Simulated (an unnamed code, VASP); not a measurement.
## ScSb2N3: VASP beside the unnamed code

```
CELL_PARAMETERS angstrom
4.78185 0.00000 0.00000
0.00000 4.78185 0.00000
0.00000 0.00000 4.34289
ATOMIC_POSITIONS crystal
Sc 0.00000 0.00000 0.00000
Sb 0.50000 0.00000 0.50000
Sb 0.00000 0.50000 0.50000
N 0.50000 0.00000 0.00000
N 0.00000 0.50000 0.00000
N 0.00000 0.00000 0.50000
```

Alike in both runs: functional PBE; k mesh 8 × 8 × 10; occupations gaussian, width 0.1 eV; no spin polarisation.

The unnamed code relaxed the structure, and its values are those at the end. VASP's run is a single point on that final structure, the one shown.

```csv
,VASP,unnamed code
version,VASP 6.6.1,unnamed code
potentials or method,"VASP PAW PBE potentials, release 64 (Sc_sv, Sb, N)","scalar-relativistic, plane waves, PAW"
plane-wave cutoff (eV),520,420
valence electrons in the cell,36,56
```

|  | VASP | unnamed code | unnamed code less VASP |
| --- | --- | --- | --- |
| gap on the k mesh at the Fermi level (eV) | none | none | - |
| pressure (GPa) | 0.0 | 0.0 | -0.02 |

A gap of «none» marks a metal or a gap that the smearing closes. VASP's potentials hold 36 valence electrons a cell and the unnamed code's 56, so a difference there can come from the potentials and not from the codes.

Spin-orbit coupling is off throughout.

Cost of the runs:

- unnamed code: 74 s of wall time on 1 thread of an Arm Neoverse V1, started by `dft run input.yaml --threads 1 --pin off --max-ram 2560MiB --backend cpu --events-out ev --progress --plain --runs-dir out`.

Each time is that of a single run on a shared host, so it is rough. The unnamed code's time covers its whole relaxation, of 4 steps. The unnamed code was a development build.
